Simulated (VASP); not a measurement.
# ZnCdTeSe (an interface model) in VASP: a series of runs, part 2 of 2

VASP 6.6.1. Earlier steps stand in the parts before.

**3. Single point, PBEsol**

File INCAR:

```
SYSTEM = ZnCdTeSe
PREC = Accurate ; ENCUT = 400
EDIFF = 1E-6 ; ISMEAR = -1
SIGMA = 0.05 ; LREAL = .False.
LASPH = .True. ; NELM = 120
ALGO = Normal ; ISIF = 2
LWAVE = .False. ; LCHARG = .False.
GGA = PS ; NBANDS = 26
GGA_COMPAT = .False.
```

File KPOINTS:

```
regular mesh
0
Gamma
  6 6 4
  0 0 0
```

File POSCAR:

```
ZnCdTeSe
1.0
    3.0329650000      3.0329650000      0.0000000000
   -3.0329650000      3.0329650000      0.0000000000
    0.0000000000      0.0000000000      6.0782410000
Cd Se Te Zn
1 1 1 1
Direct
    0.0000000000      0.0000000000      0.0000000000
    0.5000000000      0.0000000000      0.2505060000
    0.0000000000      0.5000000000      0.7505060000
    0.5000000000      0.5000000000      0.5010130000
```

Potentials or basis: VASP PAW PBE potentials, release 64 (Cd, Se, Te, Zn).

Command:

```
$ cat potpaw_PBE.64/Cd/POTCAR potpaw_PBE.64/Se/POTCAR potpaw_PBE.64/Te/POTCAR potpaw_PBE.64/Zn/POTCAR > POTCAR
$ mpirun -np 1 vasp_std > vasp.out
```

OUTCAR:

```text
SYSTEM = ZnCdTeSe
   PREC = Accurate
   ENCUT = 400
   EDIFF = 1E-6
   ISMEAR = -1
   LREAL = .False.
   LASPH = .True.
   NELM = 120
   ISIF = 2
   GGA = PS

 ion  position               nearest neighbor table
   1  0.000  0.000  0.000-   3 2.63   3 2.63   2 2.63   2 2.63
   2  0.500  0.000  0.251-   1 2.63   1 2.63   4 2.63   4 2.63
   3  0.000  0.500  0.751-   4 2.63   4 2.63   1 2.63   1 2.63
   4  0.500  0.500  0.501-   3 2.63   3 2.63   2 2.63   2 2.63

  LATTYP: Found a simple tetragonal cell.
 ALAT       =     4.2892602372
 C/A-ratio  =     1.4170837543

  Lattice vectors:

 A1 = (   3.0329650000,   3.0329650000,   0.0000000000)
 A2 = (  -3.0329650000,   3.0329650000,   0.0000000000)
 A3 = (   0.0000000000,   0.0000000000,   6.0782410000)

Analysis of symmetry for initial positions (statically):
=====================================================================
 Subroutine PRICEL returns:
 Original cell was already a primitive cell.

 Routine SETGRP: Setting up the symmetry group for a
 simple tetragonal supercell.

 Subroutine GETGRP returns: Found  4 space group operations
 (whereof  4 operations were pure point group operations)
 out of a pool of 16 trial point group operations.

The static configuration has the point symmetry C_2v.

Analysis of symmetry for dynamics (positions and initial velocities):
=====================================================================
 Subroutine PRICEL returns:
 Original cell was already a primitive cell.

 Routine SETGRP: Setting up the symmetry group for a
 simple tetragonal supercell.

 Subroutine GETGRP returns: Found  4 space group operations
 (whereof  4 operations were pure point group operations)
 out of a pool of 16 trial point group operations.

The dynamic configuration has the point symmetry C_2v.

 Subroutine INISYM returns: Found  4 space group operations
 (whereof  4 operations are pure point group operations),
 and found     1 'primitive' translations

----------------------------------------------------------------------------------------

                                     Primitive cell

  volume of cell :     111.8260

  direct lattice vectors                    reciprocal lattice vectors
     3.032965000  3.032965000  0.000000000     0.164855183  0.164855183  0.000000000
    -3.032965000  3.032965000  0.000000000    -0.164855183  0.164855183  0.000000000
     0.000000000  0.000000000  6.078241000     0.000000000  0.000000000  0.164521282

  length of vectors
     4.289260237  4.289260237  6.078241000     0.233140436  0.233140436  0.164521282

  position of ions in fractional coordinates (direct lattice)
     0.000000000  0.000000000  0.000000000
     0.500000000  0.000000000  0.250506000
     0.000000000  0.500000000  0.750506000
     0.500000000  0.500000000  0.501013000

  ion indices of the primitive-cell ions
   primitive index   ion index
                 1           1
                 2           2
                 3           3
                 4           4

----------------------------------------------------------------------------------------

 KPOINTS: regular mesh

Automatic generation of k-mesh.
 Grid dimensions read from file:
 generate k-points for:    6    6    4

 Generating k-lattice:

  Cartesian coordinates                     Fractional coordinates (reciprocal lattice)
     0.027475864  0.027475864  0.000000000     0.166666667  0.000000000  0.000000000
    -0.027475864  0.027475864  0.000000000     0.000000000  0.166666667  0.000000000
     0.000000000  0.000000000  0.041130320     0.000000000  0.000000000  0.250000000

  Length of vectors
     0.038856739  0.038856739  0.041130320

  Shift w.r.t. Gamma in fractional coordinates (k-lattice)
     0.000000000  0.000000000  0.000000000

 Subroutine IBZKPT returns following result:
 ===========================================

 Found     48 irreducible k-points:

 Following reciprocal coordinates:
            Coordinates               Weight
  0.000000  0.000000  0.000000      1.000000
  0.166667  0.000000  0.000000      2.000000
  0.000000  0.166667  0.000000      2.000000
  0.333333  0.000000  0.000000      2.000000
  0.000000  0.333333  0.000000      2.000000
  0.500000  0.000000  0.000000      1.000000
[... 16 lines left out ...]
  0.000000  0.500000  0.250000      2.000000
  0.166667  0.166667  0.250000      8.000000
 [... further k-points ...]
   k-points           NKPTS =     48   k-points in BZ     NKDIM =     48   number of bands    NBANDS=     26
   number of dos      NEDOS =    301   number of ions     NIONS =      4
   total plane-waves  NPLWV =  31360
   dimension x,y,z NGX =    28 NGY =   28 NGZ =   40
   dimension x,y,z NGXF=    56 NGYF=   56 NGZF=   80
   ions per type =               1   1   1   1
   NGX,Y,Z   is equivalent  to a cutoff of  10.85, 10.85, 10.94 a.u.
   NGXF,Y,Z  is equivalent  to a cutoff of  21.70, 21.70, 21.88 a.u.
 SYSTEM =  ZnCdTeSe
   PREC   = accura    normal or accurate (medium, high low for compatibility)
   ISTART =      0    job   : 0-new  1-cont  2-samecut
   ICHARG =      2    charge: 1-file 2-atom 10-const
   ISPIN  =      1    spin polarized calculation?
   LNONCOLLINEAR =      F non collinear calculations
   LSORBIT =      F    spin-orbit coupling
   LASPH  =      T    aspherical Exc in radial PAW
   ENCUT  =  400.0 eV  29.40 Ry    5.42 a.u.   6.99  6.99  9.91*2*pi/ulx,y,z
   NELM   =    120;   NELMIN=  2; NELMDL= -5     # of ELM steps
   EDIFF  = 0.1E-05   stopping-criterion for ELM
   LREAL  =      F    real-space projection
   EDIFFG = 0.1E-04   stopping-criterion for IOM
   NSW    =      0    number of steps for IOM
   IBRION =     -1    ionic relax: 0-MD 1-quasi-New 2-CG
   NFREE  =      0    steps in history (QN), initial steepest desc. (CG)
   ISIF   =      2    stress and relaxation
   ISYM   =      2    0-nonsym 1-usesym 2-fastsym
   POTIM  = 0.5000    time-step for ionic-motion
   TEBEG  =    0.0;   TEEND  =   0.0 temperature during run
   PSTRESS=    0.0 pullay stress
   NELECT =      36.0000    total number of electrons
   NUPDOWN=      -1.0000    fix difference up-down
   EMIN   =  10.00;   EMAX   =-10.00  energy-range for DOS
   EFERMI =   0.00;   METHOD = LEGACY
   ISMEAR =    -1;   SIGMA  =   0.05  broadening in eV -4-tet -1-fermi 0-gaus
   EFERMI_NEDOS =   21; number of points for ismear=-14 and -15
   IALGO  =     38    algorithm
   IMIX   =      4    mixing-type and parameters
     AMIX     =   0.40;   BMIX     =  1.00
     AMIX_MAG =   1.60;   BMIX_MAG =  1.00
  volume/ion in A,a.u.               =      27.96       188.66
  Fermi-wavevector in a.u.,A,eV,Ry     =   1.122005  2.120282 17.128307  1.258895
  Thomas-Fermi vector in A             =   2.258662
   LORBIT       =      0    0 simple, 1 ext, 2 COOP (PROOUT), +10 PAW based schemes
   GGA     = PS    functional components
   LHFCALC =     F    Hartree Fock is set to
   AEXX    =    0.0000 exact exchange contribution
   IVDW    =     0    specifies the selected vdW correction
   LEPSILON=     F    determine dielectric tensor
   LRPA    =     F    only Hartree local field effects (RPA)
 non-spin polarized calculation
  energy-cutoff  :      400.00
  volume of cell :      111.83
 maximum number of plane-waves:      2072
   NGX = 13   NGY = 13   NGZ = 19

 number of electron      35.9999992 magnetization

 Free energy of the ion-electron system (eV)
  ---------------------------------------------------
  ext. energy  EPLUGINS =         0.00000000
  ---------------------------------------------------
  free energy    TOTEN  =       -11.79166750 eV

  energy without entropy =      -11.79165797  energy(sigma->0) =      -11.79166273

 E-fermi :   2.4942     XC(G=0):  -9.1626

 val. band max:        2.0968233464   @ k =   0.0000   0.0000   0.0000
 cond. band min:       2.8530369927   @ k =   0.0000   0.0000   0.0000
 fundamental gap:      0.7562136463
 Fermi energy:         2.4942347633

 k-point     1 :       0.0000    0.0000    0.0000
  band No.  band energies     occupation
      1     -10.4694      2.00000
      2      -9.2605      2.00000
      3      -6.3005      2.00000
      4      -6.1524      2.00000
      5      -6.0835      2.00000
      6      -5.9217      2.00000
[... 18 lines left out ...]
     25      10.2085      0.00000
     26      11.6399      0.00000
[... 644 lines left out ...]
      4      -6.1454      2.00000
      5      -6.0153      2.00000
      6      -5.9545      2.00000
[... 18 lines left out ...]
     25       8.2061      0.00000
     26      10.4185      0.00000

 [... further k-points ...]
[... 5 lines left out ...]
  --------------------------------------------------------------------------------------
  -------------------------------------------------------------------------------------
  Total        0.8426239      0.8426239      0.5556604     -0.8005631      0.0000000      0.0000000
  in kB       12.0726226     12.0726226      7.9611780    -11.4699999      0.0000000      0.0000000
  external PRESSURE =      10.7021411 kB  Pullay stress =       0.0000000 kB

 VOLUME and BASIS-vectors are now :
 -----------------------------------------------------------------------------
  energy-cutoff  :      400.00
  volume of cell :      111.83
      direct lattice vectors                 reciprocal lattice vectors
     3.032965000  3.032965000  0.000000000     0.164855183  0.164855183  0.000000000
    -3.032965000  3.032965000  0.000000000    -0.164855183  0.164855183  0.000000000
     0.000000000  0.000000000  6.078241000     0.000000000  0.000000000  0.164521282

 POSITION                                       TOTAL-FORCE (eV/Angst)
 -----------------------------------------------------------------------------------
      0.00000      0.00000      0.00000        -0.000000     -0.000000      1.139140
      1.51648      1.51648      1.52264         0.000000      0.000000      0.997940
     -1.51648      1.51648      4.56176         0.000000      0.000000     -1.452832
      0.00000      3.03296      3.04528         0.000000      0.000000     -0.684248
 -----------------------------------------------------------------------------------
    total drift:                                0.000000     -0.000000      0.000859

  FREE ENERGIE OF THE ION-ELECTRON SYSTEM (eV)
  ---------------------------------------------------
  free  energy   TOTEN  =       -11.7916675021 eV

  energy  without entropy=      -11.7916579662  energy(sigma->0) =      -11.79166273
```

OSZICAR:

```text
N       E                     dE             d eps       ncg     rms          rms(c)
DAV:   1     0.213476229300E+03    0.21348E+03   -0.14243E+04  2496   0.113E+03
DAV:   2     0.301398017289E+01   -0.21046E+03   -0.20237E+03  2680   0.285E+02
DAV:   3    -0.121694079494E+02   -0.15183E+02   -0.15068E+02  2978   0.823E+01
DAV:   4    -0.124049685388E+02   -0.23556E+00   -0.23532E+00  2976   0.991E+00
DAV:   5    -0.124078491396E+02   -0.28806E-02   -0.28804E-02  2962   0.988E-01    0.826E+00
DAV:   6    -0.118205455082E+02    0.58730E+00   -0.13497E+00  3356   0.213E+01    0.632E+00
DAV:   7    -0.117960586200E+02    0.24487E-01   -0.53270E-01  2794   0.530E+00    0.282E+00
DAV:   8    -0.117917700354E+02    0.42886E-02   -0.38051E-02  2712   0.219E+00    0.395E-01
DAV:   9    -0.117915593097E+02    0.21073E-03   -0.28288E-03  2748   0.439E-01    0.198E-01
DAV:  10    -0.117916133794E+02   -0.54070E-04   -0.49443E-04  2798   0.171E-01    0.781E-02
DAV:  11    -0.117916592641E+02   -0.45885E-04   -0.12050E-04  2664   0.992E-02    0.235E-02
DAV:  12    -0.117916635595E+02   -0.42953E-05   -0.12141E-05  2732   0.297E-02    0.106E-02
DAV:  13    -0.117916674622E+02   -0.39028E-05   -0.58626E-06  2620   0.112E-02    0.336E-03
DAV:  14    -0.117916675021E+02   -0.39868E-07   -0.63623E-07  1890   0.631E-03
   1 F= -.11791668E+02 E0= -.11791663E+02  d E =-.953591E-05
```

stdout:

```text
POSCAR found type information on POSCAR CdSeTeZn
 POSCAR found :  4 types and       4 ions
 scaLAPACK will be used
 -----------------------------------------------------------------------------
|                                                                             |
|                                                                             |
|     You enforced a specific xc type in the INCAR file but a different       |
|     I HOPE YOU KNOW WHAT YOU ARE DOING!                                     |
|                                                                             |
 -----------------------------------------------------------------------------

 LDA part: xc-table for (Slater+PW92), standard interpolation
 POSCAR, INCAR and KPOINTS ok, starting setup
 FFT: planning ... GRIDC
 FFT: planning ... GRID_SOFT
 FFT: planning ... GRID
 WAVECAR not read
 entering main loop
```

It took 2.1 min on 1 thread of Intel Xeon 8259CL, shared host; peak memory 0.26 GiB.

Results:

| Quantity | Value |
| --- | --- |
| Free energy | -11.7917 eV |
| Pressure | 1.1 GPa |
| Largest force | 1.453 eV/Å |
| Band gap on the k mesh | 0.76 eV, direct |

Forces on the atoms (eV/Å):
```
Cd   0.000  0.000  1.139
Se   0.000  0.000  0.998
Te   0.000  0.000 -1.453
Zn   0.000  0.000 -0.684
```

Levels at points of the mesh, in eV from the valence-band top:
```
           k point  band 16  band 17  band 18  band 19  band 20  band 21
(0.00, 0.00, 0.00)    -0.07    -0.05     0.00     0.76     2.62     2.91
(0.50, 0.00, 0.00)    -2.33    -1.12    -0.66     3.03     3.90     5.18
(0.00, 0.50, 0.00)    -2.36    -1.03    -0.82     3.27     3.60     5.12
(0.50, 0.50, 0.00)    -2.12    -2.10    -2.08     2.23     2.60     2.91
(0.00, 0.00, 0.50)    -1.34    -1.15    -1.01     2.88     3.28     3.59
(0.50, 0.00, 0.50)    -1.03    -0.77    -0.60     1.32     2.68     5.37
(0.00, 0.50, 0.50)    -0.90    -0.90    -0.79     1.85     2.06     5.27
(0.50, 0.50, 0.50)    -2.60    -2.54    -2.52     4.20     4.33     5.06
```

Caveat: the PAW data sets were made with another functional, which shifts forces and pressure a little; spin-orbit coupling is left out, which moves the levels of the heavy elements.
